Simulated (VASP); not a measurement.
## Li2ClF: single point with HSE06

Li2ClF:

```
CELL_PARAMETERS angstrom
3.34315 0.00000 0.00000
0.00000 3.34315 0.00000
0.00000 0.00000 4.60128
ATOMIC_POSITIONS crystal
F 0.00000 0.00000 0.00000
Li 0.00000 0.00000 0.50000
Li 0.50000 0.50000 0.00000
Cl 0.50000 0.50000 0.50000
```

```yaml
Program: VASP 6.6.1
Task: single point
Functional: HSE06
Potentials_or_basis: VASP PAW PBE potentials, release 64 (F, Li_sv, Cl)
Cutoff: 650 eV
k_mesh: 4 × 4 × 4
Occupations: gaussian, width 0.01 eV
Spin: no spin polarisation
```

| Item | Value |
| --- | --- |
| Pressure | 0.0 GPa |
| Band gap on the k mesh | 8.06 eV |

Stress tensor (GPa, compression positive):
```
 0.01  0.00  0.00
 0.00  0.01  0.00
 0.00  0.00 -0.08
```

Levels at points of the mesh, in eV from the valence-band top:
| k point | band 7 | band 8 | band 9 | band 10 | band 11 | band 12 | band 13 | band 14 |
| --- | --- | --- | --- | --- | --- | --- | --- | --- |
| (0.00, 0.00, 0.00) | -1.50 | -0.54 | -0.21 | -0.21 | 8.36 | 11.00 | 11.78 | 14.78 |
| (0.50, 0.00, 0.00) | -1.78 | -1.76 | -1.11 | -0.03 | 10.38 | 11.22 | 11.24 | 12.57 |
| (0.50, 0.50, 0.00) | -1.57 | -1.35 | -1.35 | -1.34 | 10.64 | 11.83 | 11.83 | 13.31 |
| (0.00, 0.00, 0.50) | -1.24 | -1.24 | -0.50 | -0.50 | 10.86 | 11.14 | 11.42 | 12.37 |
| (0.50, 0.00, 0.50) | -1.09 | -0.86 | -0.49 | 0.00 | 8.06 | 10.23 | 12.36 | 12.56 |
| (0.50, 0.50, 0.50) | -2.07 | -2.07 | -1.52 | -1.14 | 10.92 | 10.92 | 11.57 | 13.67 |

Wall time 34 min on 1 thread of Intel Xeon 8259CL (shared host), peak memory 0.3 GiB.

Caveat: the k points lie up to 0.47 Å⁻¹ apart; the PAW data sets were made with another functional, which shifts forces and pressure a little. A k mesh can miss the band edges.
